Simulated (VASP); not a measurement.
Input of a VASP 6.6.1 run:

INCAR

```
ALGO     = Normal         # electronic algorithm
EDIFF    = 1E-6           # SCF threshold, eV
ENCUT    = 520            # plane-wave cutoff, eV
GGA      = PE             # functional
GGA_COMPAT= F            
ISIF     = 2              # what is computed and relaxed
ISMEAR   = -1             # smearing method
LASPH    = T              # aspherical terms in the spheres
LCHARG   = F              # write CHGCAR
LREAL    = F              # projectors in reciprocal space
LWAVE    = F              # write WAVECAR
NBANDS   = 146            # bands
NELECT   = 254.0        
NELM     = 120            # most SCF steps
PREC     = Accurate       # precision mode
SIGMA    = 0.01           # smearing width, eV
```

KPOINTS

```
Automatic mesh
0
Gamma
  2 2 2
  0.5 0.5 0.5
```

File POSCAR:

```
Ga10SnO18
1.0
    0.0000000000      9.2496621800      0.0000000000
   -1.3977182400      0.0000000000      5.7085775500
    6.2279771500     -1.5416103600      0.0067278600
Sn Ga O
1 10 18
Direct
    0.4369799200      0.6780232500      0.6819420700
    0.2068752800      0.3078782500      0.3113347200
    0.2962836400      0.1975266300      0.8098002400
    0.0336469100      0.7843981700      0.1943188500
    0.5509084400      0.3183715100      0.3063780800
    0.6377388900      0.2023150500      0.8213335600
    0.3517699300      0.8033607500      0.1819423500
    0.7984799500      0.6887490200      0.6912599000
    0.8900100100      0.3207506300      0.3304010500
    0.9622702500      0.1995861700      0.8144287300
    0.7001651200      0.7990047800      0.1913422800
    0.1641108300      0.7531689300      0.0200497100
    0.1604501300      0.2467251400      0.9818103600
    0.2829057700      0.4142557200      0.6384055800
    0.0505752000      0.5316728700      0.3200297700
    0.0499609000      0.1014659600      0.3354378600
    0.2865195600      0.9089177500      0.6308349400
    0.5000148100      0.7501399600      0.0212958800
    0.4942189100      0.2580481800      0.9833809000
    0.6063400200      0.4301066200      0.6527760800
    0.3933926100      0.5614604600      0.3342301200
    0.3867147900      0.1187381400      0.3130943600
    0.6157259700      0.8872154100      0.6765908600
    0.8345778500      0.7467593000      0.0154385200
    0.8283058600      0.2535511000      0.9985528000
    0.9171607800      0.4222228300      0.6489691500
    0.7163397000      0.5620986300      0.3424372600
    0.7127953000      0.1136229100      0.3140460700
    0.9149076700      0.9103478300      0.6369877700
```

Potentials or basis: VASP PAW PBE potentials, release 64 (Sn_d, Ga_d, O).

Launch:

```console
$ cat potpaw_PBE.64/Sn_d/POTCAR potpaw_PBE.64/Ga_d/POTCAR potpaw_PBE.64/O/POTCAR > POTCAR
$ mpirun -np 1 vasp_std > vasp.out
```

Task: Predict the largest force.

Result: 0.093 eV/Å.

Forces in eV/Å, atoms in the order of the input:
```
Sn   0.004  0.024 -0.012
Ga   0.005  0.015  0.007
Ga  -0.019 -0.028 -0.009
Ga   0.043 -0.028  0.022
Ga   0.001 -0.003  0.011
Ga  -0.004 -0.007 -0.028
Ga   0.001  0.005  0.011
Ga  -0.007  0.002 -0.011
Ga   0.004 -0.008  0.008
Ga  -0.025  0.019 -0.032
Ga   0.018  0.026  0.038
O   -0.062  0.051 -0.016
O    0.037 -0.016  0.012
O    0.021 -0.041 -0.016
O    0.002 -0.016  0.020
O    0.011  0.012 -0.043
O   -0.017 -0.077  0.050
O    0.006  0.014 -0.008
O    0.009  0.008  0.008
O   -0.006  0.011  0.013
O   -0.011  0.010 -0.012
O    0.019 -0.017 -0.006
O   -0.010  0.013  0.016
O   -0.004 -0.004 -0.005
O    0.035  0.005  0.014
O   -0.012  0.010 -0.012
O    0.009 -0.013 -0.003
O    0.006 -0.026 -0.038
O   -0.054  0.060  0.025
```

Caveat: the k points lie up to 0.55 Å⁻¹ apart; the cell carries a net charge on a neutralising background, which shifts energy and pressure.

Cost: the PBE single point behind this (29 atoms in its input) took 4.8 min on one MPI rank of Intel Xeon 6975P-C (Granite Rapids). The host was shared, so the time is rough.
